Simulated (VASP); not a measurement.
Set up this calculation in VASP 6.6.1, as the native input.

```yaml
Task: single point
Functional: PBE
Potentials_or_basis: VASP PAW PBE potentials, release 64 (Ga_d, P)
Cutoff: 500 eV
k_mesh: 10 × 10 × 10
Occupations: gaussian, width 0.02 eV
Spin: no spin polarisation
Dipole_correction: no
Further_INCAR_settings: ALGO = Normal; EDIFF = 1e-06; NBANDS = 16
```

The structure of GaP lies in POSCAR:

```
GaP
1.0
    0.0000000000      2.7530176874      2.7530176874
    2.7530176874      0.0000000000      2.7530176874
    2.7530176874      2.7530176874      0.0000000000
Ga P
1 1
Direct
    0.0000000000      0.0000000000      0.0000000000
    0.2500000000      0.2500000000      0.2500000000
```

One way to write it, as run:

INCAR

```
PREC = Accurate
ENCUT = 500
EDIFF = 1E-6
ISMEAR = 0
SIGMA = 0.02
LREAL = F
LASPH = T
NELM = 120
ALGO = Normal
ISIF = 2
LWAVE = F
LCHARG = T
GGA = PE
LELF = T
LVHAR = T
NBANDS = 16
GGA_COMPAT = F
```

KPOINTS

```
regular mesh
0
Gamma
  10 10 10
```

Potentials or basis: VASP PAW PBE potentials, release 64 (Ga_d, P).

The run is started by

```console
$ cat potpaw_PBE.64/Ga_d/POTCAR potpaw_PBE.64/P/POTCAR > POTCAR
$ mpirun -np 1 vasp_std > vasp.out
```

It gave:

```json
{
  "Pressure": "-0.1 GPa",
  "Band gap on the k mesh": "1.58 eV"
}
```

Run time: 23 s on 1 thread of Intel Xeon 8481C, on a shared host, peak memory 0.17 GiB.
